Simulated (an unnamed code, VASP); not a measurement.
Two plane-wave programs on Y3Cr

```
CELL_PARAMETERS angstrom
4.80139 0.00000 0.00000
0.00000 4.80139 0.00000
0.00000 0.00000 4.80139
ATOMIC_POSITIONS crystal
Y 0.00000 0.50000 0.50000
Y 0.50000 0.00000 0.50000
Y 0.50000 0.50000 0.00000
Cr 0.00000 0.00000 0.00000
```

Alike in both runs: functional PBE; k mesh 10 × 10 × 10; occupations gaussian, width 0.1 eV; collinear spin.

The unnamed code relaxed the structure, and its values are those at the end. VASP's run is a single point on that final structure, the one shown.

|  | VASP | unnamed code |
| --- | --- | --- |
| version | VASP 6.6.1 | unnamed code |
| potentials or method | VASP PAW PBE potentials, release 64 (Y_sv, Cr_pv) | scalar-relativistic, plane waves, PAW |
| plane-wave cutoff (eV) | 520 | 420 |
| valence electrons in the cell | 45 | 47 |

```tsv
	VASP	unnamed code	unnamed code less VASP
gap on the k mesh at the Fermi level (eV)	none	none	-
pressure (GPa)	-0.1	0.0	+0.08
net moment per atom (μB)	0.76	0.76	-0.003
size of the moment on the site where the two differ most (μB)	3.56	3.82	+0.263
```

Site moments also hang on the region over which each program counts them. A gap of «none» marks a metal or a gap that the smearing closes. VASP's potentials hold 45 valence electrons a cell and the unnamed code's 47, so a difference there can come from the potentials and not from the codes.

Run times:

- unnamed code: 92 s of wall time on 1 thread of an Arm Neoverse V2, started by `dft run input.yaml --threads 1 --pin off --max-ram 2560MiB --backend cpu --events-out ev --progress --plain --runs-dir out`.

Each run was timed once on a host shared with other jobs, which can slow it. The unnamed code's time covers its whole relaxation, of 3 steps. The unnamed code was a development build. These times show the scale of the cost.
